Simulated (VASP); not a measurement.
**MnO2: single point with r2SCAN**

MnO2:

```
CELL_PARAMETERS angstrom
-4.90750 4.90750 1.42350
4.90750 -4.90750 1.42350
4.90750 4.90750 -1.42350
ATOMIC_POSITIONS crystal
Mn 0.65000 0.83000 0.48000
Mn 0.83000 0.35000 0.18000
Mn 0.35000 0.17000 0.52000
Mn 0.17000 0.65000 0.82000
O 0.16000 0.20500 0.36500
O 0.20500 0.84000 0.04500
O 0.84000 0.79500 0.63500
O 0.79500 0.16000 0.95500
O 0.16000 0.45800 0.61800
O 0.45800 0.84000 0.29800
O 0.84000 0.54200 0.38200
O 0.54200 0.16000 0.70200
```

```yaml
Program: VASP 6.6.1
Task: single point
Functional: r2SCAN
Potentials_or_basis: VASP PAW PBE potentials, release 64 (Mn_pv, O)
Cutoff: 520 eV
k_mesh: 8 × 8 × 8
Occupations: fermi-dirac, width 0.05 eV
Spin: no spin polarisation
```

* Pressure: -10.2 GPa
* Largest force: 1.455 eV/Å
* Band gap on the k mesh: zero (bands 50 and 51 overlap by 0.44 eV)

Forces in eV/Å, atoms in the order of the input:
```
Mn   0.656 -1.299  0.000
Mn   1.299  0.656  0.000
Mn  -0.656  1.299  0.000
Mn  -1.299 -0.656  0.000
O    0.408  0.175  0.000
O   -0.175  0.408  0.000
O   -0.408 -0.175  0.000
O    0.175 -0.408  0.000
O    0.330  0.382  0.000
O   -0.382  0.330  0.000
O   -0.330 -0.382  0.000
O    0.382 -0.330  0.000
```

Stress tensor (GPa, compression positive):
```
 -9.20   0.00   0.00
  0.00  -9.20   0.00
  0.00   0.00 -12.15
```

Levels at points of the mesh, in eV from the Fermi level:
```tsv
k point	band 47	band 48	band 49	band 50	band 51	band 52	band 53	band 54
(0.00, 0.00, 0.00)	-0.40	-0.35	-0.35	-0.29	-0.29	-0.15	0.40	0.41
(0.50, 0.00, 0.00)	-0.43	-0.31	-0.12	-0.11	-0.07	-0.04	0.52	0.57
(0.50, 0.50, 0.00)	-0.59	-0.41	-0.30	-0.20	-0.13	-0.04	0.04	0.47
(0.50, 0.50, 0.50)	-0.50	-0.37	-0.36	-0.26	-0.26	-0.12	0.13	0.79
```

It took 40 min on 4 MPI ranks on Intel(R) Xeon(R) Platinum 8259CL CPU @ 2.50GHz (Skylake/Cascade Lake) (shared host), peak memory 0.74 GiB a rank.

Caveat: the cell stands under tension; the PAW data sets were made with another functional, which shifts forces and pressure a little; the run has no spin polarisation; semilocal functionals often make such compounds metallic where correlation or magnetic order opens a gap, which also shifts bond lengths. Spin polarisation is off, so any magnetic state and its effect on volume and gap are missing.
